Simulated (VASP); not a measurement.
Crystal: AlIn2B2As.

```
CELL_PARAMETERS angstrom
4.37910 0.00000 0.00000
-2.18955 3.79241 0.00000
0.00000 0.00000 7.75033
ATOMIC_POSITIONS crystal
Al 0.33333 0.66667 0.50000
In 0.00000 0.00000 0.50000
In 0.00000 0.00000 0.00000
B 0.33333 0.66667 0.70396
B 0.33333 0.66667 0.29604
As 0.33333 0.66667 0.00000
```

The cell was generated, and may not be a known phase.

* Program: VASP 6.6.1
* Task: relaxation of cell and atoms
* Functional: PBE
* Potentials or basis: VASP PAW PBE potentials, release 64 (Al, In_d, B, As)
* Cutoff: 500 eV
* k mesh: 4 × 4 × 2
* Occupations: gaussian, width 0.2 eV
* Spin: no spin polarisation

At the start: pressure 22.3 GPa; volume 21.45 Å³/atom.

**Question.** How do energy, volume and symmetry change on relaxing?

**Answer.** Over 22 steps the energy falls by 1020.2 meV/atom and the volume is 30.30 Å³/atom (+41.2 %); space group P-6m2 (No. 187, to 0.1 Å) before and after.

Step by step:
```
step  energy change (eV)  largest force (eV/Å)  pressure (GPa)  volume (Å³)
   1              0.0000               14.2277           22.33       128.71
   2             -3.3329                0.0250           -1.33       190.17
   3             -3.4770                0.0685           -1.27       185.19
   4             -3.6159                0.0839           -1.18       180.57
   5             -4.7395                0.1223            0.48       153.58
   6             -4.6952                1.9853            5.65       140.89
   7             -4.8658                0.3079            1.93       148.53
   8             -4.8747                0.6676            2.80       146.24
   9             -4.8761                0.5971            2.64       146.63
  10             -5.4730                0.6277            1.28       155.50
  11             -5.7972                0.1110            0.00       165.79
  12             -5.4628                4.8071            4.04       184.89
  13             -5.9383                0.0602           -0.12       169.88
  14             -6.0443                1.6569            1.18       177.57
  15             -6.0653                0.9523            0.56       174.98
  16             -6.0668                1.1228            0.71       175.67
  17             -6.0820                1.1938           -0.09       181.58
  18             -6.1162                0.1369            0.18       178.88
  19             -6.1199                0.0358            0.26       180.39
  20             -6.1199                0.0287            0.26       180.49
  21             -6.1202                0.0393           -0.21       182.89
  22             -6.1209                0.0086            0.01       181.78
```

Final structure:
```cif
data_structure
_symmetry_space_group_name_H-M 'P 1'
_symmetry_Int_Tables_number 1
_cell_length_a 5.2600
_cell_length_b 5.2600
_cell_length_c 7.5866
_cell_angle_alpha 90.000
_cell_angle_beta 90.000
_cell_angle_gamma 120.000
_cell_volume 181.78
loop_
_atom_site_label
_atom_site_type_symbol
_atom_site_fract_x
_atom_site_fract_y
_atom_site_fract_z
_atom_site_occupancy
Al1 Al 0.33333 0.66667 0.50000 1
In1 In 0.00000 0.00000 0.50000 1
In2 In 0.00000 0.00000 0.00000 1
B1 B 0.33333 0.66667 0.75687 1
B2 B 0.33333 0.66667 0.24313 1
As1 As 0.33333 0.66667 0.00000 1
```

Caveat: the k points lie up to 0.41 Å⁻¹ apart in the final cell; the volume moved by over 15 % at a fixed basis, so the end points are rough.

Run time: the PBE cell relaxation behind this (6 atoms in its input) took 14 min (wall time) on one MPI rank of Intel Xeon 8481C. Launch command: `mpirun -np 1 vasp_std > vasp.out`. The host was shared with other jobs.
